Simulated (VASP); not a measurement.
Wanted: the native input for a VASP 6.6.1 run.

```yaml
Task: single point
Functional: LDA
Potentials_or_basis: VASP PAW LDA potentials, release 64 (Cd_sv_GW, S)
Cutoff: 630 eV
k_mesh: 9 × 9 × 6
Occupations: gaussian, width 0.05 eV
Spin: no spin polarisation
Dipole_correction: no
Further_INCAR_settings: ALGO = Normal; EDIFF = 1e-06; NBANDS = 20
```

The structure of CdS lies in POSCAR:

```
CdS
1.0
    4.2611695877      0.0000000000      0.0000000000
   -2.1305847939      3.6902811128      0.0000000000
    0.0000000000      0.0000000000      5.8041729400
Cd S
1 1
Direct
    0.0000000000      0.0000000000      0.4426919200
    0.7479453887      0.3739726944      0.4332859383
```

This cell differs from its parent crystal: all S atoms moved -0.300 Å, as atom 2 towards its neighbour atom 1 (Cd) at 2.461 Å.

The input as run:

INCAR

```
SYSTEM = CdS
  PREC = Accurate
  ENCUT = 630
  EDIFF = 1E-6
  ISMEAR = 0
  SIGMA = 0.05
  LREAL = .False.
  LASPH = .True.
  NELM = 120
  ALGO = Normal
  ISIF = 2
  LWAVE = .False.
  LCHARG = .True.
  GGA = CA
  LELF = .True.
  LVHAR = .True.
  NBANDS = 20
  GGA_COMPAT = .False.
```

KPOINTS

```
regular mesh
0
Gamma
  9 9 6
  0 0 0
```

Potentials or basis: VASP PAW LDA potentials, release 64 (Cd_sv_GW, S).

Launch:

```console
$ cat potpaw_LDA.64/Cd_sv_GW/POTCAR potpaw_LDA.64/S/POTCAR > POTCAR
$ mpirun -np 1 vasp_std > vasp.out
```

Results of the run:

The pressure is -1.1 GPa. The largest force is 1.204 eV/Å and the band gap on the k mesh is 1.12 eV (least direct gap 1.14 eV).

Caveat: the cell differs from its parent crystal (all S atoms moved -0.300 Å, as atom 2 towards its neighbour atom 1 (Cd) at 2.461 Å); forces of over 1 eV/Å act on the atoms, so gaps and moduli don't describe the material at rest.

It took 3.7 min on 1 thread of Intel(R) Xeon(R) Platinum 8259CL CPU @ 2.50GHz (Skylake/Cascade Lake), on a shared host, peak memory 0.5 GiB.
